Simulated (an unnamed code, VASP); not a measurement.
## TiO2 in VASP and in the unnamed code

```
Ti O
1.0
     0.00000    4.22139    4.22139
     4.22139    0.00000    4.22139
     4.22139    4.22139    0.00000
Ti O
4 8
Direct
  0.62500 0.62500 0.62500
  0.12500 0.62500 0.62500
  0.62500 0.62500 0.12500
  0.62500 0.12500 0.62500
  0.38711 0.38711 0.38711
  0.41133 0.86289 0.86289
  0.38711 0.38711 0.83867
  0.86289 0.41133 0.86289
  0.83867 0.38711 0.38711
  0.86289 0.86289 0.86289
  0.38711 0.83867 0.38711
  0.86289 0.86289 0.41133
```

Alike in both runs: task relaxation of cell and atoms; functional PBE; dispersion D3(BJ); k mesh 4 × 4 × 4; occupations gaussian, width 0.1 eV; no spin polarisation; Hubbard terms Ti d U = 4.0 eV.

|  | VASP | unnamed code |
| --- | --- | --- |
| version | VASP 6.6.1 | unnamed code |
| potentials or method | VASP PAW PBE potentials, release 64 (Ti_sv, O), cutoff 600 eV | scalar-relativistic, plane waves, PAW |
| valence electrons in the cell | 96 | 96 |

```tsv
	VASP	unnamed code	unnamed code less VASP
gap on the k mesh at the Fermi level, each at its own relaxed structure (eV)	2.33	2.43	+0.101
relaxed volume (Å³/atom)	12.64	12.51	-0.129
relaxed length of the cell vector where the two differ most (Å)	5.986	5.965	-0.0205
```

The programs project onto different local orbitals, so the same U acts differently, and such runs can settle in different states.

How long it took:

|  | VASP | unnamed code |
| --- | --- | --- |
| wall time | not given | 21 s |
| run on | 1 core | 2 threads |
| processor | Intel Xeon Platinum 8488C (Sapphire Rapids) | Intel Xeon Platinum 8259CL (Skylake/Cascade Lake) |
| launch command | `mpirun -np 1 vasp_std > vasp.out` | `dft run input.yaml --threads 2 --pin off --max-ram 5120MiB --backend cpu --events-out ev --progress --plain --runs-dir out` |

Each run was timed once on a shared host, so it is rough. The unnamed code's time covers its whole relaxation, of 5 steps. The unnamed code was a development build.
